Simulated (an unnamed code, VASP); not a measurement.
## TiIn4 in VASP and in the unnamed code

```
Ti In
1.0
    -3.26690    3.26690    3.26690
     3.26690   -3.26690    3.26690
     3.26690    3.26690   -3.26690
Ti In
1 4
Direct
  0.00000 0.00000 0.00000
  0.50000 0.50000 0.50000
  0.50000 0.00000 0.00000
  0.00000 0.00000 0.50000
  0.00000 0.50000 0.00000
```

Change from the starting cell: species swapped into the Hg4Pt type (Im-3m, No. 229).

Alike in both runs: functional PBE; k mesh 4 × 4 × 4; occupations gaussian, width 0.1 eV; no spin polarisation.

The unnamed code relaxed the structure, and its values are those at the end. VASP's run is a single point on that final structure, the one shown.

```csv
,VASP,unnamed code
version,VASP 6.6.1,unnamed code
potentials or method,"VASP PAW PBE potentials, release 64 (Ti_sv, In_d)","scalar-relativistic, plane waves, PAW"
plane-wave cutoff (eV),520,420
valence electrons in the cell,64,64
```

```csv
,VASP,unnamed code,unnamed code less VASP
gap on the k mesh at the Fermi level (eV),none,none,-
pressure (GPa),-0.1,-0.1,+0.04
```

A gap of «none» marks a metal or a gap that the smearing closes.

Run times:

|  | VASP | unnamed code |
| --- | --- | --- |
| wall time | not given | 13 s |
| run on | 1 core | 1 thread |
| processor | AMD EPYC 9R45 (Zen 5) | Arm Neoverse V1 |
| launch command | `mpirun -np 1 vasp_std > vasp.out` | `dft run input.yaml --threads 1 --pin off --max-ram 2560MiB --backend cpu --events-out ev --progress --plain --runs-dir out` |

Each time is that of a single run on a host shared with other jobs, which can slow it. The unnamed code's time covers its whole relaxation, of 5 steps. The unnamed code was a development build.
